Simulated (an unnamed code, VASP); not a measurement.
## ZnCdO in VASP and in the unnamed code

```
Zn Cd O
1.0
     3.51190    0.00000    0.00000
     0.00000    3.51190    0.00000
     0.00000    0.00000   10.34024
Zn Cd O
2 2 2
Direct
  0.50000 0.50000 0.00000
  0.50000 0.50000 0.50000
  0.00000 0.00000 0.25000
  0.00000 0.00000 0.75000
  0.00000 0.50000 0.00000
  0.50000 0.00000 0.50000
```

Change from the starting cell: species swapped into the CaNiN type (P4_2/mmc, No. 131).

Alike in both runs: task relaxation of cell and atoms; functional PBE; k mesh 10 × 10 × 4; occupations gaussian, width 0.1 eV; no spin polarisation.

```csv
,VASP,unnamed code
version,VASP 6.6.1,unnamed code
potentials or method,"VASP PAW PBE potentials, release 64 (Zn, Cd, O)","scalar-relativistic, plane waves, PAW"
plane-wave cutoff (eV),600,420
valence electrons in the cell,60,76
```

|  | VASP | unnamed code | unnamed code less VASP |
| --- | --- | --- | --- |
| gap on the k mesh at the Fermi level, each at its own relaxed structure (eV) | none | none | - |
| relaxed volume (Å³/atom) | 21.48 | 21.90 | +0.423 |
| relaxed length of the cell vector where the two differ most in proportion (Å) | 10.355 | 10.724 | +0.3687 |

A gap of «none» marks a metal or a gap that the smearing closes. VASP's potentials hold 60 valence electrons a cell and the unnamed code's 76, so a difference there can come from the potentials and not from the codes.

Run times:

|  | VASP | unnamed code |
| --- | --- | --- |
| wall time | not given | 186 s |
| run on | 1 core | 1 thread |
| processor | Intel Xeon 8259CL | Intel Xeon at 2.7 GHz |
| launch command | `mpirun -np 1 vasp_std > vasp.out` | `dft run input.yaml --threads 1 --pin off --max-ram 2560MiB --backend cpu --events-out ev --progress --plain --runs-dir out` |

Each run was timed once on a shared host, so it is rough. The unnamed code's time covers its whole relaxation, of 8 steps. The unnamed code was a development build. These times show the scale of the cost.
